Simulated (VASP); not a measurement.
A run of VASP 6.6.1 is set up as follows.

The input INCAR:

```
SYSTEM = Ta5Si
ALGO     = Fast           ! electronic algorithm
EDIFF    = 1E-6           ! SCF threshold, eV
ENCUT    = 520            ! plane-wave cutoff, eV
GGA      = PE             ! functional
ISIF     = 2              ! what is computed and relaxed
ISMEAR   = 0              ! smearing method
LASPH    = .TRUE.         ! aspherical terms in the spheres
LCHARG   = .FALSE.        ! write CHGCAR
LREAL    = .FALSE.        ! projectors in reciprocal space
LWAVE    = .FALSE.        ! write WAVECAR
NBANDS   = 38             ! bands
NELM     = 100            ! most SCF steps
PREC     = Accurate       ! precision mode
SIGMA    = 0.1            ! smearing width, eV
```

File KPOINTS:

```
k-points
0
G
  10 10 4
  0 0 0
```

File POSCAR:

```
Ta5Si
1.0
    3.2598704016      0.0000000000      0.0000000000
    0.0000000000      3.2598704016      0.0000000000
    0.0000000000      0.0000000000      8.9289695866
Ta Si
5 1
Direct
    0.5000000000      0.5000000000      0.1499818285
    0.0000000000      0.0000000000      0.3210392706
    0.5000000000      0.5000000000      0.8500181715
    0.0000000000      0.0000000000      0.6789607294
    0.5000000000      0.5000000000      0.5000000000
    0.0000000000      0.0000000000      0.0000000000
```

Potentials or basis: VASP PAW PBE potentials, release 64 (Ta_pv, Si).

Command:

```console
$ cat potpaw_PBE.64/Ta_pv/POTCAR potpaw_PBE.64/Si/POTCAR > POTCAR
$ mpirun -np 1 vasp_std > vasp.out
```

What does it give for the pressure?

22.4 GPa.

Estimate the band gap on the k mesh.

zero (an odd number of electrons rules out a gap without spin polarisation).

What does it give for the largest force?

0.007 eV/Å.

Forces in eV/Å, atoms in the order of the input:
```
Ta   0.000  0.000  0.002
Ta   0.000  0.000  0.007
Ta   0.000  0.000 -0.002
Ta   0.000  0.000 -0.007
Ta   0.000  0.000  0.000
Si   0.000  0.000  0.000
```

Caveat: the cell stands under pressure; spin-orbit coupling is left out, which moves the levels of the heavy elements.

The PBE single point behind this (6 atoms in its input) took 92 s of wall time on one MPI rank of Intel Xeon 6975P-C (Granite Rapids). The host was shared with other jobs, which can slow a run.
